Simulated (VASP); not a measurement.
Crystal: Fe.

```
Fe
1.0
    -1.44300    1.44300    1.44300
     1.44300   -1.44300    1.44300
     1.44300    1.44300   -1.44300
Fe
1
Direct
  0.00000 0.00000 0.00000
```

Base run:

- Program: VASP 6.6.1
- Functional: PBE
- Dispersion: D3(BJ)
- Potentials or basis: VASP PAW PBE potentials, release 64 (Fe)
- Cutoff: 600 eV
- k mesh: 13 × 13 × 13
- Occupations: gaussian, width 0.1 eV
- Spin: collinear spin, ferromagnetic start
- Starting moments: [3.08] μB
- Fixed moment: 2.8 μB

Its results: pressure -1.5 GPa; site moments Fe +2.78 μB.

Task: After a change of settings the same cell gave: pressure 21.6 GPa; site moments Fe +3.38 μB. Which change was it?
A. fixed moment from 2.8 μB to 2.1 μB; moments at the start from [3.08] to [2.38]
B. fixed moment from 2.8 μB to 3.5 μB; moments at the start from [3.08] to [3.66]
C. fixed moment from 2.8 μB to 4.2 μB; moments at the start from [3.08] to [4.19]

Result: B.

Caveats: the total moment is fixed, so each spin has its own Fermi level and the state may be an excited one; the cell stands under pressure (at least some runs).

Time and hardware: 4 timed runs behind this (PBE+D3(BJ) single point) took 25 to 37 s of wall time each, on one MPI rank of Intel Xeon (Emerald Rapids) or Intel Xeon 8481C. Launch command: `mpirun -np 1 vasp_std > vasp.out`. The hosts were shared with other jobs, which can slow a run.
